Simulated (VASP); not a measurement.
Runs of VASP 6.6.1 on Co. The structure is that of space group P6_3/mmc (No. 194), or close to it. The cells are those of the table. 

```csv
task,cell,cutoff (eV),gap on the mesh (eV),pressure (GPa)
single point,"a = 2.351, b = 2.351, c = 3.799 Å, angles 90.0, 90.0, 120.0°, 2 atoms",520,none,42.1
relaxation of cell and atoms,"relaxed from a = 2.491, b = 2.491, c = 4.036 Å, angles 90.0, 90.0, 120.0°, 2 atoms",600,none,0.0
single point,"a = 2.156, b = 2.156, c = 3.491 Å, angles 90.0, 90.0, 120.0°, 2 atoms",520,none,(a)
single point,"a = 2.044, b = 2.044, c = 3.313 Å, angles 90.0, 90.0, 120.0°, 2 atoms",520,none,482.2
```

Alike in all rows: level PBE; potentials or basis VASP PAW PBE potentials, release 64 (Co); no spin polarisation; k mesh 17 × 17 × 10; smearing fermi-dirac 0.05 eV.

Q: Fill in the values left out.

A: (a) 236.7.

Caveats: the run has no spin polarisation; the cell stands under pressure (at least some runs).

A gap of «none» marks levels without a gap at the run's occupations.

Time and hardware: 4 timed runs behind this (inputs of 2 atoms) took 27 s to 2.4 min of wall time each, on one MPI rank of Intel Xeon Platinum 8375C (Ice Lake) or Intel Xeon Platinum 8488C (Sapphire Rapids). The hosts were shared with other jobs, which can slow a run.
